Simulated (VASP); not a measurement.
Here is a VASP 6.6.1 calculation.

INCAR

```
SYSTEM = AlNi
PREC     = Accurate       ! precision mode
ENCUT    = 600            ! plane-wave cutoff, eV
EDIFF    = 1E-6           ! SCF threshold, eV
ISMEAR   = -1             ! smearing method
SIGMA    = 0.08           ! smearing width, eV
LREAL    = .False.        ! projectors in reciprocal space
LASPH    = .True.         ! aspherical terms in the spheres
NELM     = 120            ! most SCF steps
ALGO     = Normal         ! electronic algorithm
ISIF     = 2              ! what is computed and relaxed
LWAVE    = .False.        ! write WAVECAR
LCHARG   = .True.         ! write CHGCAR
GGA      = PS             ! functional
LELF     = .True.         ! ELF
LVHAR    = .True.       
NBANDS   = 14             ! bands
GGA_COMPAT= .False.
```

Contents of KPOINTS:

```
Automatic mesh
0
Gamma
  14 14 14
  0 0 0
```

The input POSCAR:

```
AlNi
1.0
    0.0000000000      1.9669772598      1.9669772598
    1.9669772598      0.0000000000      1.9669772598
    1.9669772598      1.9669772598      0.0000000000
Ni Al
1 1
Direct
    0.0000000000      0.0000000000      0.0000000000
    0.5000000000      0.5000000000      0.5000000000
```

Potentials or basis: VASP PAW PBE potentials, release 64 (Ni, Al).

Launch:

```bash
$ cat potpaw_PBE.64/Ni/POTCAR potpaw_PBE.64/Al/POTCAR > POTCAR
$ mpirun -np 1 vasp_std > vasp.out
```

(1) Predict the pressure.

(2) Predict the band gap on the k mesh.

## Answers

(1) 252.1 GPa.

(2) zero (an odd number of electrons rules out a gap without spin polarisation).

Caveat: the cell stands under pressure; the PAW data sets were made with another functional, which shifts forces and pressure a little.

Run time: the PBEsol single point behind this (2 atoms in its input) took 23 s on one MPI rank of Intel Xeon (Emerald Rapids). The host was shared with other jobs.
